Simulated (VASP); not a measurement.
Write the native input for VASP 6.6.1 that does the following.

```yaml
Task: single point
Functional: PBE
Potentials_or_basis: VASP PAW PBE potentials, release 64 (In_d, P)
Cutoff: 400 eV
k_mesh: 9 × 9 × 1
Occupations: gaussian, width 0.02 eV
Spin: no spin polarisation
Dipole_correction: yes
Further_INCAR_settings: ALGO = Normal; EDIFF = 1e-06; NBANDS = 16; NELMDL = -8
```

The structure of InP lies in POSCAR:

```
InP
1.0
    4.2980000000      0.0000000000      0.0000000000
   -2.1490000000      3.7221771855      0.0000000000
    0.0000000000      0.0000000000     28.0000000000
In P
1 1
Direct
    0.3333333333      0.6666666667      0.5178571429
    0.6666666667      0.3333333333      0.4821428571
```

The input as run:

INCAR

```
PREC = Accurate ; ENCUT = 400
EDIFF = 1E-6 ; ISMEAR = 0
SIGMA = 0.02 ; LREAL = False
LASPH = True ; NELM = 120
ALGO = Normal ; ISIF = 2
LWAVE = False ; LCHARG = False
LDIPOL = True ; IDIPOL = 3
DIPOL = 0.5 0.5 0.500 ; GGA = PE
NBANDS = 16 ; GGA_COMPAT = False
NELMDL = -8
```

KPOINTS

```
regular mesh
0
Gamma
  9 9 1
```

Potentials or basis: VASP PAW PBE potentials, release 64 (In_d, P).

Command:

```bash
$ cat potpaw_PBE.64/In_d/POTCAR potpaw_PBE.64/P/POTCAR > POTCAR
$ mpirun -np 1 vasp_std > vasp.out
```

Results of the run:

| Item | Value |
| --- | --- |
| Largest force | 1.559 eV/Å |
| Band gap on the k mesh | 0.95 eV (least direct gap 1.08 eV) |

Caveat: spin-orbit coupling is left out, which moves the levels of the heavy elements.

It took 99 s on 1 thread of Intel Xeon 8481C, on a shared host, peak memory 0.39 GiB.
